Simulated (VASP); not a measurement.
The system is Zr.

```
CELL_PARAMETERS angstrom
-1.78744 1.78744 1.78744
1.78744 -1.78744 1.78744
1.78744 1.78744 -1.78744
ATOMIC_POSITIONS crystal
Zr 0.00000 0.00000 0.00000
```

Base run:

```yaml
Program: VASP 6.6.1
Functional: PBEsol
Potentials_or_basis: VASP PAW PBE potentials, release 64 (Zr_sv)
Cutoff: 520 eV
k_mesh: 16 × 16 × 16
Occupations: fermi-dirac, width 0.05 eV
Spin: no spin polarisation
```

Its results: band gap on the k mesh zero (band 6 reaches 9.92 eV, above the bottom of band 7 at 8.04 eV); pressure -3.8 GPa.

Task: The run is repeated on the same cell with these changes: functional from PBEsol to LDA; potentials or basis from VASP PAW PBE potentials, release 64 (Zr_sv) to VASP PAW LDA potentials, release 64 (Zr_sv). What comes out?

Result: Band gap on the k mesh zero (band 6 reaches 9.81 eV, above the bottom of band 7 at 7.97 eV); pressure -6.7 GPa.

Caveats: the PAW data sets were made with another functional, which shifts forces and pressure a little (some runs).

Cost: of two timed runs behind this, the shorter took 19 s of wall time and the longer 22 s, on one MPI rank of Intel Xeon Platinum 8488C (Sapphire Rapids). Launch command: `mpirun -np 1 vasp_std > vasp.out`. The hosts were shared with other jobs, which can slow a run.
